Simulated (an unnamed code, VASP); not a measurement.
## One calculation of Zr2Si, two programs

File INCAR:

```
SYSTEM = Zr2Si
PREC     = Accurate       ! precision mode
ENCUT    = 520            ! plane-wave cutoff, eV
EDIFF    = 1E-7           ! SCF threshold, eV
ISMEAR   = 0              ! smearing method
SIGMA    = 0.1            ! smearing width, eV
LREAL    = .False.        ! projectors in reciprocal space
LASPH    = .True.         ! aspherical terms in the spheres
NELM     = 150            ! most SCF steps
ALGO     = Normal         ! electronic algorithm
ISIF     = 2              ! what is computed and relaxed
LWAVE    = .False.        ! write WAVECAR
LCHARG   = .False.        ! write CHGCAR
ISPIN    = 2              ! spin polarisation
MAGMOM   = 1.01 1.27 0    ! initial moments
LORBIT   = 11             ! projections on sites
LMAXMIX  = 4              ! l up to which the mixer works
GGA      = PE             ! functional
NBANDS   = 25             ! bands
```

Contents of KPOINTS:

```
Automatic mesh
0
Gamma
  12 12 12
  0 0 0
```

The input POSCAR:

```
Zr2Si
1.0
    0.0000000000      3.3120570146      3.3120570146
    3.3120570146      0.0000000000      3.3120570146
    3.3120570146      3.3120570146      0.0000000000
Zr Si
2 1
Direct
    0.0000000000      0.0000000000      0.0000000000
    0.2500000000      0.2500000000      0.2500000000
    0.7500000000      0.7500000000      0.7500000000
```

Input for the unnamed code:

```yaml
crystal:
  lattice:
    - [0.0, 3.3120570146, 3.3120570146]
    - [3.3120570146, 0.0, 3.3120570146]
    - [3.3120570146, 3.3120570146, 0.0]
  atoms:
    - { symbol: Zr, position: [0.0, 0.0, 0.0], spin: 1.01 }
    - { symbol: Zr, position: [0.25, 0.25, 0.25], spin: 1.27 }
    - { symbol: Si, position: [0.75, 0.75, 0.75] }
basis:
  ecutwfc: 420
kpoints:
  mp_grid: { grid: [12, 12, 12] }
  band_path:
    path:
      - [[0.0, 0.0, 0.0], [-0.5, -0.5, 0.0], [-0.375, -0.375, 0.25]]
      - [[-0.375, 0.0, 0.375], [0.0, 0.0, 0.0], [0.0, 0.0, 0.5], [-0.5, -0.25, 0.25], [-0.5, -0.5, 0.0]]
    npoints: 14
hamiltonian:
  xc: pbe
scf:
  occupations: { method: gaussian, width: 0.1 }
  n_extra_bands: 7
output:
  forces: true
  stress: true
  eigenvalues: true
  populations: true
  dos: { projected: true, de: 0.02, nscf_kmesh: { grid: [15, 15, 15] } }
  bader: true
  write_density: true
  write_potential: true
  elf: true
  volumetric_format: npy
magnetization:
  spin_polarized: true
checkpoint:
  read: start.run
  write: ck
  compress: false
  write_wavefunctions: false
  write_every: 100000
```

Alike in both runs: task single point; functional PBE; k mesh 12 × 12 × 12; occupations gaussian, width 0.1 eV; collinear spin.

|  | VASP | unnamed code |
| --- | --- | --- |
| version | VASP 6.6.1 | unnamed code |
| potentials or method | VASP PAW PBE potentials, release 64 (Zr_sv, Si), cutoff 520 eV | scalar-relativistic, plane waves, PAW |
| valence electrons in the cell | 28 | 28 |

```csv
,VASP,unnamed code,unnamed code less VASP
gap on the k mesh at the Fermi level (eV),none,none,-
pressure (GPa),0.0,0.0,-0.02
net moment per atom (μB),1.09,1.09,0.000
size of the moment on the site where the two differ most (μB),1.24,1.15,-0.092
```

Site moments also hang on the region over which each program counts them. A gap of «none» marks a metal or a gap that the smearing closes. With one functional, cell and mesh, what is left measures potentials, basis and numerics. The unnamed code's warnings: stability check not made.

Time and hardware:

|  | unnamed code | VASP |
| --- | --- | --- |
| wall time | 52 s | not given |
| run on | 1 thread | 1 core |
| processor | Intel Xeon Platinum 8488C (Sapphire Rapids) | Intel Xeon 8259CL |
| launch command | `dft run input.yaml --threads 1 --pin off --max-ram 2560MiB --backend cpu --events-out ev --progress --plain --runs-dir out` | `mpirun -np 1 vasp_std > vasp.out` |

Each time is that of a single run on a host shared with other jobs, which can slow it. A run may also have computed things that aren't shown. The unnamed code was a development build. These times show the scale of the cost.
